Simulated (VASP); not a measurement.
Set up this calculation in VASP 6.6.1, as the native input.

```
Task                   : relaxation of shape and atoms at fixed volume
Functional             : PBE
Potentials or basis    : VASP PAW PBE potentials, release 64 (Yb, B)
Cutoff                 : 600 eV
k mesh                 : 14 × 14 × 10
Occupations            : gaussian, width 0.05 eV
Spin                   : no spin polarisation
Dipole correction      : no
Further INCAR settings : ALGO = Normal; EDIFF = 1e-06; IBRION = 2; EDIFFG = -0.01; NSW = 60; ISIF = 4
```

The structure of YbB2 lies in POSCAR:

```
YbB2
1.0
    3.1874608987      0.0000000000      0.0000000000
   -1.5937304494      2.7604221118      0.0000000000
    0.0000000000      0.0000000000      3.7896510416
Yb B
1 2
Direct
    0.0000000000      0.0000000000      0.0000000000
    0.3333333333      0.6666666667      0.5000000000
    0.6666666667      0.3333333333      0.5000000000
```

The input as run:

INCAR

```
SYSTEM = YbB2
  ALGO = Normal
  EDIFF = 1E-6
  EDIFFG = -0.01
  ENCUT = 600
  GGA = PE
  IBRION = 2
  ISIF = 4
  ISMEAR = 0
  LASPH = .TRUE.
  LCHARG = .FALSE.
  LREAL = .FALSE.
  LWAVE = .FALSE.
  NELM = 80
  NSW = 60
  PREC = Accurate
  SIGMA = 0.05
```

KPOINTS

```
k-points
0
G
  14 14 10
  0 0 0
```

Potentials or basis: VASP PAW PBE potentials, release 64 (Yb, B).

Launch:

```sh
$ cat potpaw_PBE.64/Yb/POTCAR potpaw_PBE.64/B/POTCAR > POTCAR
$ mpirun -np 1 vasp_std > vasp.out
```

Results of the run:

* Ionic steps: 7
* Pressure after relaxing: 6.4 GPa
* Band gap on the k mesh: zero (bands 15 and 16 overlap by 1.34 eV)

Caveat: spin-orbit coupling is left out, which moves the levels of the heavy elements.

Wall time 15 min on 1 thread of Intel(R) Xeon(R) Platinum 8488C (Sapphire Rapids), with other jobs on the host, peak memory 0.28 GiB.
